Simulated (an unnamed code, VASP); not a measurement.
**Rb3ClO: VASP beside the unnamed code**

```
Rb Cl O
1.0
     5.60928    0.67443    0.67443
     0.67443    5.60928    0.67443
     0.67443    0.67443    5.60928
Rb Cl O
3 1 1
Cartesian
  0.3372 0.3372 2.8046
  0.3372 2.8046 0.3372
  2.8046 0.3372 0.3372
  3.4791 3.4791 3.4791
  0.0000 0.0000 0.0000
```

Alike in both runs: task single point; functional LDA; k mesh 8 × 8 × 8; occupations gaussian, width 0.03 eV; no spin polarisation.

```csv
,VASP,unnamed code
version,VASP 6.6.1,unnamed code
potentials or method,"VASP PAW LDA potentials, release 64 (Rb_sv, Cl, O)","scalar-relativistic, plane waves, PAW"
plane-wave cutoff (eV),520,420
valence electrons in the cell,40,40
```

|  | VASP | unnamed code | unnamed code less VASP |
| --- | --- | --- | --- |
| gap on the k mesh at the Fermi level (eV) | 0.18 | 0.18 | +0.009 |
| least direct gap on the mesh (eV) | 0.18 | 0.18 | +0.009 |
| pressure (GPa) | -2.5 | -2.5 | -0.07 |
| traceless stress, the component that is largest in VASP (GPa) | -1.59 | -1.59 | -0.004 |

LDA's correlation is that of Perdew and Zunger in VASP and of Perdew and Wang (1992) in the unnamed code.

Time and hardware:

|  | VASP | unnamed code |
| --- | --- | --- |
| wall time | not given | 18 s |
| run on | 1 core | 1 thread |
| processor | AMD EPYC 9R45 (Zen 5) | not recorded |
| launch command | `mpirun -np 1 vasp_std > vasp.out` | `dft run input.yaml --threads 1 --pin off --max-ram 1228MiB --backend cpu --events-out ev --progress --plain --runs-dir out` |

Each time is that of a single run on a shared host, so it is rough. A time includes anything else that the run computed. The unnamed code was a development build. These times show the scale of the cost.
